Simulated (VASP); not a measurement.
InSb (zincblende type): relaxation of cell and atoms with PBEsol

The system is InSb (zincblende type).

```
CELL_PARAMETERS angstrom
0.00000 3.10723 3.10723
3.10723 0.00000 3.10723
3.10723 3.10723 0.00000
ATOMIC_POSITIONS crystal
In 0.00000 0.00000 0.00000
Sb 0.25000 0.25000 0.25000
```

```
Program                : VASP 6.6.1
Task                   : relaxation of cell and atoms
Functional             : PBEsol
Potentials or basis    : VASP PAW PBE potentials, release 64 (In_d, Sb)
Cutoff                 : 500 eV
k mesh                 : 11 × 11 × 11
Occupations            : fermi-dirac, width 0.05 eV
Spin                   : no spin polarisation
Dipole correction      : no
Further INCAR settings : ALGO = Normal; EDIFF = 1e-07; IBRION = 2; EDIFFG = -0.005; NSW = 60; ISIF = 3
```

```json
{
  "Relaxed volume": "34.65 Å³/atom",
  "Relaxed cell": "a = 4.610 Å, b = 4.610 Å, c = 4.610 Å, α = 60.00°, β = 60.00°, γ = 60.00°",
  "Space group after relaxing (to 0.1 Å)": "F-43m (No. 216)",
  "Energy gained by relaxing": "110.2 meV/atom",
  "Ionic steps": "3",
  "Pressure after relaxing": "0.0 GPa",
  "Band gap on the k mesh": "zero (filled and empty bands touch)"
}
```

Step by step:
```tsv
step	energy change (eV)	largest force (eV/Å)	pressure (GPa)	volume (Å³)
1	0.0000	0.0000	8.71	60.00
2	-0.1619	0.0000	-2.89	75.30
3	-0.2203	0.0000	0.02	69.29
```

Final structure:
```yaml
crystal:
  lattice:
    - [0.00000, 3.26004, 3.26004]
    - [3.26004, 0.00000, 3.26004]
    - [3.26004, 3.26004, 0.00000]
  atoms:
    - { symbol: In, position: [0.00000, 0.00000, 0.00000] }
    - { symbol: Sb, position: [0.25000, 0.25000, 0.25000] }
```

Levels at points of the mesh, in eV from the Fermi level:
```tsv
k point	band 7	band 8	band 9	band 10	band 11	band 12
(0.00, 0.00, 0.00)	-0.45	-0.08	-0.08	-0.08	2.85	2.85
```

It took 85 s on 1 thread of Intel Xeon 8481C, on a shared host, peak memory 0.21 GiB.

Caveat: the volume moved by over 15 % at a fixed basis, so the end points are rough; semilocal functionals underestimate gaps, and a narrow one can read as zero; the PAW data sets were made with another functional, which shifts forces and pressure a little; spin-orbit coupling is left out, which moves the levels of the heavy elements.
